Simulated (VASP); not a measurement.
Ga2O3, 10 atoms in the cell. The structure is monoclinic, space group C2/m (No. 12). Conventional cell: a = 12.280 Å, b = 3.048 Å, c = 5.817 Å, α = 90.00°, β = 103.76°, γ = 90.00°. Ga (site symmetry m) has 6 O at 1.94 to 2.08 Å within 2.6 Å. Ga (site symmetry m) has 4 O at 1.84 to 1.87 Å within 2.4 Å. Within 2.4 Å of O (site symmetry m) lie 3 Ga at 1.84 to 1.94 Å. O (site symmetry m) has 4 Ga at 1.87 to 2.08 Å within 2.5 Å. O (site symmetry m) has 3 Ga at 1.84 to 1.95 Å within 2.4 Å. 

```yaml
Program: VASP 6.6.1
Task: single point
Functional: PBE
Potentials_or_basis: VASP PAW PBE potentials, release 64 (Ga_d, O)
Cutoff: 520 eV
k_mesh: 8 × 8 × 4
Occupations: gaussian, width 0.01 eV
Spin: no spin polarisation
Dipole_correction: no
Further_INCAR_settings: ALGO = Normal; EDIFF = 1e-06; NBANDS = 55
```

Potentials or basis: VASP PAW PBE potentials, release 64 (Ga_d, O).

Command:

```bash
$ cat potpaw_PBE.64/Ga_d/POTCAR potpaw_PBE.64/O/POTCAR > POTCAR
$ mpirun -np 2 vasp_std > vasp.out
```

Hardware: 2 MPI ranks on Intel(R) Xeon(R) Platinum 8259CL CPU @ 2.50GHz (Skylake/Cascade Lake), with other jobs on the host.

Problem. Estimate the wall time of this run.

Solution. Wall time 7.3 min on 2 MPI ranks on Intel(R) Xeon(R) Platinum 8259CL CPU @ 2.50GHz (Skylake/Cascade Lake) (shared host), peak memory 0.53 GiB a rank. Counts: scf iterations 16, k points 78.
